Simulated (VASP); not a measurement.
Here is a VASP 6.6.1 calculation.

File INCAR:

```
SYSTEM = Ho2O
  PREC = Accurate
  ENCUT = 600
  EDIFF = 1E-7
  ISMEAR = 0
  SIGMA = 0.2
  LREAL = .False.
  LASPH = .True.
  NELM = 200
  ALGO = Normal
  ISIF = 3
  LWAVE = .False.
  LCHARG = .False.
  GGA = PE
  IBRION = 2
  NSW = 36
  EDIFFG = -0.08
  GGA_COMPAT = .False.
  NELMIN = 4
  LMAXMIX = 6
```

The input KPOINTS:

```
regular mesh
0
Gamma
  6 5 4
  0 0 0
```

Contents of POSCAR:

```
Ho2O
1.0
    3.3759880000      0.0000000000      0.0000000000
    0.0000000000      4.2580389700      0.0000000000
    0.0000000000      0.0000000000      4.9999564500
Ho O
2 1
Direct
    0.5000000000      0.5000000000      0.0000000000
    0.0000000000      0.5000000000      0.5000000000
    0.0000000000      0.0000000000      0.0000000000
```

Potentials or basis: VASP PAW PBE potentials, release 64 (Ho_3, O), 4f in core.

Command:

```bash
$ cat potpaw_PBE.64/Ho_3/POTCAR potpaw_PBE.64/O/POTCAR > POTCAR
$ mpirun -np 1 vasp_std > vasp.out
```

Question: Predict the relaxed cell.

Answer: a = 3.265 Å, b = 3.221 Å, c = 6.500 Å, α = 90.00°, β = 90.00°, γ = 90.00°.

Question: What does it give for the relaxed volume?

Answer: 22.78 Å³/atom.

Question: Predict the space group after relaxing (to 0.1 Å).

Answer: Pmmm (No. 47).

Final structure:
```
Ho O
1.0
     3.26485    0.00000    0.00000
     0.00000    3.22065    0.00000
     0.00000    0.00000    6.49996
Ho O
2 1
Cartesian
  1.6324 1.6103 0.0000
  0.0000 1.6103 3.2500
  0.0000 3.2207 0.0000
```

Caveat: a cell axis changed by over 15 % at a fixed basis, so the end point is rough; spin-orbit coupling is left out, which moves the levels of the heavy elements; the 4f electrons are frozen in the core, so they carry no moment and show no levels; the run has no spin polarisation. Spin polarisation is off, so any magnetic state and its effect on volume and gap are missing.

Timing: the PBE cell relaxation behind this (3 atoms in its input) took 3.5 min (wall time) on one MPI rank of Intel Xeon 6975P-C (Granite Rapids). The host was shared with other jobs, which can slow a run.
